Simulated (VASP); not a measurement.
# Al2Ga3Sb5 (I-4m2) in VASP: a series of runs

Al2Ga3Sb5 is run at these levels: PBE; tasks: single point.

Program: VASP 6.6.1. These are calculated values, not measurements. Logs are shortened: lines on timing, memory, paths and dates and some standing lists are left out, and cuts for length are marked.

## (1) The cell of the first run

The structure is tetragonal, space group I-4m2 (No. 119). Conventional cell: a = 4.398 Å, b = 4.398 Å, c = 31.085 Å, α = 90.00°, β = 90.00°, γ = 90.00°. Al (site symmetry 2mm) has 4 Sb at 2.69 Å within 3.6 Å. Ga (site symmetry -4m2) has 4 Sb at 2.69 Å within 3.6 Å. Ga (site symmetry 2mm) has 4 Sb at 2.69 Å within 3.5 Å. Sb (site symmetry 2mm) has 2 Ga at 2.69 Å and 2 Al at 2.69 Å within 3.6 Å. Within 3.6 Å of Sb (site symmetry 2mm) lie 2 Ga at 2.69 Å and 2 Al at 2.69 Å. Sb (site symmetry -4m2) has 4 Ga at 2.69 Å within 3.5 Å.

## (2) Single point, PBE

The input, INCAR:

```
ALGO = Normal
EDIFF = 1E-6
ENCUT = 520
GGA = PE
ISIF = 2
ISMEAR = 0
LASPH = T
LCHARG = F
LREAL = F
LWAVE = F
NBANDS = 46
NELM = 80
PREC = Accurate
SIGMA = 0.1
```

The input, KPOINTS:

```
k-points
0
Gamma
  6 6 6
```

The input, POSCAR:

```
Al2Ga3Sb5
1.0
   -2.1991221000      2.1991221000     15.5423117000
    2.1991221000     -2.1991221000     15.5423117000
    2.1991221000      2.1991221000    -15.5423117000
Al Ga Sb
2 3 5
Direct
    0.8500470000      0.3500470000      0.5000000000
    0.6499530000      0.1499530000      0.5000000000
    0.2500000000      0.7500000000      0.5000000000
    0.4501700000      0.9501700000      0.5000000000
    0.0498300000      0.5498300000      0.5000000000
    0.7000080000      0.7000080000      0.0000000000
    0.2999920000      0.2999920000      0.0000000000
    0.9001240000      0.9001240000      0.0000000000
    0.5000000000      0.5000000000      0.0000000000
    0.0998760000      0.0998760000      0.0000000000
```

Potentials or basis: VASP PAW PBE potentials, release 64 (Al, Ga_d, Sb).

The run is started by

```
cat potpaw_PBE.64/Al/POTCAR potpaw_PBE.64/Ga_d/POTCAR potpaw_PBE.64/Sb/POTCAR > POTCAR
mpirun -np 1 vasp_std > vasp.out
```

OUTCAR:

```text
EDIFF = 1E-6
   ENCUT = 520
   GGA = PE
   ISIF = 2
   ISMEAR = 0
   LASPH = T
   LREAL = F
   NELM = 80
   PREC = Accurate

 ion  position               nearest neighbor table
   1  0.850  0.350  0.500-   7 2.69   7 2.69   8 2.69   8 2.69
   2  0.650  0.150  0.500-   6 2.69   6 2.69  10 2.69  10 2.69
   3  0.250  0.750  0.500-   6 2.69   7 2.69   7 2.69   6 2.69
   4  0.450  0.950  0.500-   9 2.69   9 2.69   8 2.69   8 2.69
   5  0.050  0.550  0.500-   9 2.69   9 2.69  10 2.69  10 2.69
   6  0.700  0.700  0.000-   3 2.69   3 2.69   2 2.69   2 2.69
   7  0.300  0.300  0.000-   3 2.69   3 2.69   1 2.69   1 2.69
   8  0.900  0.900  0.000-   4 2.69   4 2.69   1 2.69   1 2.69
   9  0.500  0.500  0.000-   5 2.69   4 2.69   5 2.69   4 2.69
  10  0.100  0.100  0.000-   5 2.69   5 2.69   2 2.69   2 2.69

  LATTYP: Found a body centered tetragonal cell.
 ALAT       =     4.3982442000
 C/A-ratio  =     7.0675073931

  Lattice vectors:

 A1 = (  -2.1991221000,   2.1991221000,  15.5423117000)
 A2 = (   2.1991221000,  -2.1991221000,  15.5423117000)
 A3 = (   2.1991221000,   2.1991221000, -15.5423117000)

Analysis of symmetry for initial positions (statically):
=====================================================================
 Subroutine PRICEL returns:
 Original cell was already a primitive cell.

 Routine SETGRP: Setting up the symmetry group for a
 body centered tetragonal supercell.

 Subroutine GETGRP returns: Found  8 space group operations
 (whereof  8 operations were pure point group operations)
 out of a pool of 16 trial point group operations.

The static configuration has the point symmetry D_2d.

Analysis of symmetry for dynamics (positions and initial velocities):
=====================================================================
 Subroutine PRICEL returns:
 Original cell was already a primitive cell.

 Routine SETGRP: Setting up the symmetry group for a
 body centered tetragonal supercell.

 Subroutine GETGRP returns: Found  8 space group operations
 (whereof  8 operations were pure point group operations)
 out of a pool of 16 trial point group operations.

The dynamic configuration has the point symmetry D_2d.

 Subroutine INISYM returns: Found  8 space group operations
 (whereof  8 operations are pure point group operations),
 and found     1 'primitive' translations

----------------------------------------------------------------------------------------

                                     Primitive cell

  volume of cell :     300.6591

  direct lattice vectors                    reciprocal lattice vectors
    -2.199122100  2.199122100 15.542311700     0.000000000  0.227363456  0.032170247
     2.199122100 -2.199122100 15.542311700     0.227363456  0.000000000  0.032170247
     2.199122100  2.199122100-15.542311700     0.227363456  0.227363456  0.000000000

  length of vectors
    15.850417313 15.850417313 15.850417313     0.229628103  0.229628103  0.321540483

  position of ions in fractional coordinates (direct lattice)
     0.850047000  0.350047000  0.500000000
     0.649953000  0.149953000  0.500000000
     0.250000000  0.750000000  0.500000000
     0.450170000  0.950170000  0.500000000
     0.049830000  0.549830000  0.500000000
     0.700008000  0.700008000  0.000000000
     0.299992000  0.299992000  0.000000000
     0.900124000  0.900124000  0.000000000
     0.500000000  0.500000000  0.000000000
     0.099876000  0.099876000  0.000000000

  ion indices of the primitive-cell ions
   primitive index   ion index
                 1           1
                 2           2
                 3           3
                 4           4
                 5           5
                 6           6
                 7           7
                 8           8
                 9           9
                10          10

----------------------------------------------------------------------------------------

 KPOINTS: k-points

Automatic generation of k-mesh.
 Grid dimensions read from file:
 generate k-points for:    6    6    6

 Generating k-lattice:

  Cartesian coordinates                     Fractional coordinates (reciprocal lattice)
     0.000000000  0.037893909  0.005361708     0.166666667  0.000000000 -0.000000000
     0.037893909  0.000000000  0.005361708     0.000000000  0.166666667 -0.000000000
     0.037893909  0.037893909  0.000000000     0.000000000  0.000000000  0.166666667

  Length of vectors
     0.038271351  0.038271351  0.053590080

  Shift w.r.t. Gamma in fractional coordinates (k-lattice)
     0.000000000  0.000000000  0.000000000

 Subroutine IBZKPT returns following result:
 ===========================================

 Found     30 irreducible k-points:

 Following reciprocal coordinates:
            Coordinates               Weight
  0.000000  0.000000  0.000000      1.000000
  0.166667  0.000000  0.000000      8.000000
  0.333333  0.000000  0.000000      8.000000
  0.500000  0.000000 -0.000000      4.000000
  0.166667  0.166667  0.000000      8.000000
  0.333333  0.166667  0.000000     16.000000
[... 16 lines left out ...]
 -0.333333 -0.333333  0.166667      8.000000
 -0.166667 -0.333333  0.166667      8.000000
 [... further k-points ...]
   k-points           NKPTS =     30   k-points in BZ     NKDIM =     30   number of bands    NBANDS=     46
   number of dos      NEDOS =    301   number of ions     NIONS =     10
   total plane-waves  NPLWV = ******
   dimension x,y,z NGX =   120 NGY =  120 NGZ =  120
   dimension x,y,z NGXF=   240 NGYF=  240 NGZF=  240
   ions per type =               2   3   5
   NGX,Y,Z   is equivalent  to a cutoff of  12.59, 12.59, 12.59 a.u.
   NGXF,Y,Z  is equivalent  to a cutoff of  25.17, 25.17, 25.17 a.u.
 SYSTEM =  unknown system
   PREC   = accura    normal or accurate (medium, high low for compatibility)
   ISTART =      0    job   : 0-new  1-cont  2-samecut
   ICHARG =      2    charge: 1-file 2-atom 10-const
   ISPIN  =      1    spin polarized calculation?
   LNONCOLLINEAR =      F non collinear calculations
   LSORBIT =      F    spin-orbit coupling
   LASPH  =      T    aspherical Exc in radial PAW
   ENCUT  =  520.0 eV  38.22 Ry    6.18 a.u.  29.47 29.47 29.47*2*pi/ulx,y,z
   NELM   =     80;   NELMIN=  2; NELMDL= -5     # of ELM steps
   EDIFF  = 0.1E-05   stopping-criterion for ELM
   LREAL  =      F    real-space projection
   EDIFFG = 0.1E-04   stopping-criterion for IOM
   NSW    =      0    number of steps for IOM
   IBRION =     -1    ionic relax: 0-MD 1-quasi-New 2-CG
   NFREE  =      0    steps in history (QN), initial steepest desc. (CG)
   ISIF   =      2    stress and relaxation
   ISYM   =      2    0-nonsym 1-usesym 2-fastsym
   POTIM  = 0.5000    time-step for ionic-motion
   TEBEG  =    0.0;   TEEND  =   0.0 temperature during run
   PSTRESS=    0.0 pullay stress
   NELECT =      70.0000    total number of electrons
   NUPDOWN=      -1.0000    fix difference up-down
   EMIN   =  10.00;   EMAX   =-10.00  energy-range for DOS
   EFERMI =   0.00;   METHOD = LEGACY
   ISMEAR =     0;   SIGMA  =   0.10  broadening in eV -4-tet -1-fermi 0-gaus
   EFERMI_NEDOS =   21; number of points for ismear=-14 and -15
   IALGO  =     38    algorithm
   IMIX   =      4    mixing-type and parameters
     AMIX     =   0.40;   BMIX     =  1.00
     AMIX_MAG =   1.60;   BMIX_MAG =  1.00
  volume/ion in A,a.u.               =      30.07       202.89
  Fermi-wavevector in a.u.,A,eV,Ry     =   1.007124  1.903188 13.800360  1.014298
  Thomas-Fermi vector in A             =   2.139909
   LORBIT       =      0    0 simple, 1 ext, 2 COOP (PROOUT), +10 PAW based schemes
   GGA     = PE    functional components
   LHFCALC =     F    Hartree Fock is set to
   AEXX    =    0.0000 exact exchange contribution
   IVDW    =     0    specifies the selected vdW correction
   LEPSILON=     F    determine dielectric tensor
   LRPA    =     F    only Hartree local field effects (RPA)
 non-spin polarized calculation
 Gauss-broadening in eV      SIGMA  =   0.10
  energy-cutoff  :      520.00
  volume of cell :      300.66
 maximum number of plane-waves:      8141
 NGX is ok and might be reduce to   120

 number of electron      69.9999992 magnetization

 Free energy of the ion-electron system (eV)
  ---------------------------------------------------
  ext. energy  EPLUGINS =         0.00000000
  ---------------------------------------------------
  free energy    TOTEN  =       -38.48403931 eV

  energy without entropy =      -38.48381533  energy(sigma->0) =      -38.48392732

 E-fermi :   4.5417     XC(G=0):  -8.7222

 val. band max:        4.4027891082   @ k =   0.0000   0.0000   0.0000
 cond. band min:       4.6420556959   @ k =   0.0000   0.0000   0.0000
 fundamental gap:      0.2392665877
 Fermi energy:         4.5416861234

 k-point     1 :       0.0000    0.0000    0.0000
  band No.  band energies     occupation
      1     -10.4641      2.00000
      2     -10.4591      2.00000
      3     -10.4400      2.00000
      4     -10.4369      2.00000
      5     -10.4369      2.00000
      6     -10.4270      2.00000
[... 38 lines left out ...]
     45       7.3019      0.00000
     46       7.3062      0.00000

 k-point     2 :       0.1667    0.0000    0.0000
  band No.  band energies     occupation
      1     -10.4618      2.00000
      2     -10.4572      2.00000
      3     -10.4398      2.00000
      4     -10.4387      2.00000
      5     -10.4367      2.00000
      6     -10.4299      2.00000
[... 38 lines left out ...]
     45       7.4913      0.00000
     46       7.5429      0.00000

 k-point     3 :       0.3333    0.0000    0.0000
  band No.  band energies     occupation
      1     -10.4582      2.00000
      2     -10.4545      2.00000
      3     -10.4449      2.00000
      4     -10.4402      2.00000
      5     -10.4362      2.00000
      6     -10.4321      2.00000
[... 38 lines left out ...]
     45       8.1862      0.00000
     46       8.4306      0.00000

 k-point     4 :       0.5000    0.0000   -0.0000
  band No.  band energies     occupation
      1     -10.4574      2.00000
      2     -10.4538      2.00000
      3     -10.4465      2.00000
      4     -10.4430      2.00000
      5     -10.4360      2.00000
      6     -10.4317      2.00000
[... 920 lines left out ...]
     45       8.2135      0.00000
     46       8.2465      0.00000

 k-point    23 :      -0.3333   -0.3333    0.1667
  band No.  band energies     occupation
      1     -10.4599      2.00000
      2     -10.4563      2.00000
      3     -10.4420      2.00000
      4     -10.4374      2.00000
      5     -10.4365      2.00000
      6     -10.4333      2.00000
[... 38 lines left out ...]
     45       7.7060      0.00000
     46       8.2456      0.00000

 k-point    24 :      -0.1667   -0.3333    0.1667
  band No.  band energies     occupation
      1     -10.4618      2.00000
      2     -10.4572      2.00000
      3     -10.4398      2.00000
      4     -10.4387      2.00000
      5     -10.4367      2.00000
      6     -10.4299      2.00000
[... 38 lines left out ...]
     45       7.5888      0.00000
     46       7.7143      0.00000

 [... further k-points ...]

------------------------ aborting loop because EDIFF is reached ----------------------------------------

  FORCE on cell =-STRESS in cart. coord.  units (eV):
  Direction    XX          YY          ZZ          XY          YZ          ZX
  --------------------------------------------------------------------------------------
  -------------------------------------------------------------------------------------
  Total        0.3152336      0.3152336     -0.0370464      0.0000000     -0.0000000      0.0000000
  in kB        1.6798434      1.6798434     -0.1974157      0.0000000     -0.0000000      0.0000000
  external PRESSURE =       1.0540903 kB  Pullay stress =       0.0000000 kB

 VOLUME and BASIS-vectors are now :
 -----------------------------------------------------------------------------
  energy-cutoff  :      520.00
  volume of cell :      300.66
      direct lattice vectors                 reciprocal lattice vectors
    -2.199122100  2.199122100 15.542311700     0.000000000  0.227363456  0.032170247
     2.199122100 -2.199122100 15.542311700     0.227363456  0.000000000  0.032170247
     2.199122100  2.199122100-15.542311700     0.227363456  0.227363456  0.000000000

 POSITION                                       TOTAL-FORCE (eV/Angst)
 -----------------------------------------------------------------------------------
     -0.00000      2.19912     10.88108         0.000000     -0.000000      0.001715
      0.00000      2.19912      4.66123         0.000000     -0.000000     -0.001715
      2.19912      0.00000      7.77116         0.000000     -0.000000      0.000000
      2.19912      0.00000     13.99336         0.000000     -0.000000      0.000680
      2.19912      0.00000      1.54895         0.000000     -0.000000     -0.000680
      0.00000      0.00000     21.75949        -0.000000      0.000000      0.003743
      0.00000      0.00000      9.32514        -0.000000      0.000000     -0.003743
      0.00000      0.00000     27.98002        -0.000000     -0.000000      0.004287
      0.00000      0.00000     15.54231         0.000000     -0.000000      0.000000
      0.00000      0.00000      3.10461        -0.000000     -0.000000     -0.004287
 -----------------------------------------------------------------------------------
    total drift:                               -0.000001      0.000001     -0.000000

  FREE ENERGIE OF THE ION-ELECTRON SYSTEM (eV)
  ---------------------------------------------------
  free  energy   TOTEN  =       -38.4840393137 eV

  energy  without entropy=      -38.4838153348  energy(sigma->0) =      -38.48392732
```

Run time: 62 min. Hardware: 1 thread of Intel Xeon Platinum 8488C (Sapphire Rapids), shared host; peak memory 2.6 GiB.

What came out:

```
Free energy            : -38.4840 eV
Pressure               : 0.1 GPa
Largest force          : 0.004 eV/Å
Band gap on the k mesh : 0.24 eV
```

Forces in eV/Å, atoms in the order of the input:
```
Al   0.000  0.000  0.002
Al   0.000  0.000 -0.002
Ga   0.000  0.000  0.000
Ga   0.000  0.000  0.001
Ga   0.000  0.000 -0.001
Sb   0.000  0.000  0.004
Sb   0.000  0.000 -0.004
Sb   0.000  0.000  0.004
Sb   0.000  0.000  0.000
Sb   0.000  0.000 -0.004
```

Caveat: semilocal functionals underestimate gaps, and a narrow one can read as zero; spin-orbit coupling is left out, which moves the levels of the heavy elements. A k mesh can miss the band edges.

## (3) Single point, PBE

The input, INCAR:

```
SYSTEM = Al2Ga3Sb5
  PREC = Accurate
  ENCUT = 520
  EDIFF = 1E-6
  ISMEAR = 0
  SIGMA = 0.2
  LREAL = .False.
  LASPH = .True.
  NELM = 80
  ALGO = Normal
  ISIF = 2
  LWAVE = .False.
  LCHARG = .False.
  GGA = PE
  NBANDS = 46
```

The input, KPOINTS:

```
Automatic mesh
0
Gamma
  6 6 6
  0 0 0
```

The input, POSCAR:

```
Al2Ga3Sb5
1.0
    0.0000000000     -4.3982442000      0.0000000000
    4.3982442000      0.0000000000      0.0000000000
   -2.1991221000      2.1991221000     15.5423117000
Al Ga Sb
2 3 5
Direct
    0.8500470000      0.3500470000      0.7000940000
    0.6499530000      0.1499530000      0.2999060000
    0.2500000000      0.7500000000      0.5000000000
    0.4501700000      0.9501700000      0.9003400000
    0.0498300000      0.5498300000      0.0996600000
    0.7000080000      0.7000080000      0.4000160000
    0.2999920000      0.2999920000      0.5999840000
    0.9001240000      0.9001240000      0.8002480000
    0.5000000000      0.5000000000      0.0000000000
    0.0998760000      0.0998760000      0.1997520000
```

Potentials or basis: VASP PAW PBE potentials, release 64 (Al, Ga_d, Sb).

The run is started by

```
cat potpaw_PBE.64/Al/POTCAR potpaw_PBE.64/Ga_d/POTCAR potpaw_PBE.64/Sb/POTCAR > POTCAR
mpirun -np 1 vasp_std > vasp.out
```

Wall time 4.6 min (1 thread of Intel Xeon Platinum 8488C (Sapphire Rapids), shared host); peak memory 0.63 GiB.

Results (log left out):

```
Free energy            : -38.4842 eV
Pressure               : 0.1 GPa
Largest force          : 0.005 eV/Å
Band gap on the k mesh : 0.24 eV
```

Forces in eV/Å, atoms in the order of the input:
```
Al   0.000  0.000  0.002
Al   0.000  0.000 -0.002
Ga   0.000  0.000  0.000
Ga   0.000  0.000  0.000
Ga   0.000  0.000  0.000
Sb   0.000  0.000  0.004
Sb   0.000  0.000 -0.004
Sb   0.000  0.000  0.005
Sb   0.000  0.000  0.000
Sb   0.000  0.000 -0.005
```

Stress tensor (GPa, compression positive):
```
 0.18  0.00  0.00
 0.00  0.18  0.00
 0.00  0.00 -0.01
```

Levels at points of the mesh, in eV from the valence-band top:
| k point | band 31 | band 32 | band 33 | band 34 | band 35 | band 36 | band 37 | band 38 | band 39 | band 40 |
| --- | --- | --- | --- | --- | --- | --- | --- | --- | --- | --- |
| (0.00, 0.00, 0.00) | -1.08 | -1.08 | -0.02 | 0.00 | 0.00 | 0.24 | 1.02 | 1.14 | 1.61 | 1.70 |
| (0.50, 0.00, 0.00) | -1.07 | -1.03 | -1.00 | -0.99 | -0.97 | 0.57 | 1.30 | 1.55 | 2.01 | 2.22 |
| (0.50, 0.50, 0.00) | -2.58 | -2.49 | -2.49 | -2.29 | -2.28 | 1.04 | 1.31 | 1.75 | 1.86 | 1.93 |
| (0.00, 0.00, 0.50) | -1.33 | -0.44 | -0.44 | -0.37 | -0.37 | 1.06 | 1.10 | 1.13 | 1.38 | 1.73 |

Caveat: semilocal functionals underestimate gaps, and a narrow one can read as zero; spin-orbit coupling is left out, which moves the levels of the heavy elements. A k mesh can miss the band edges.
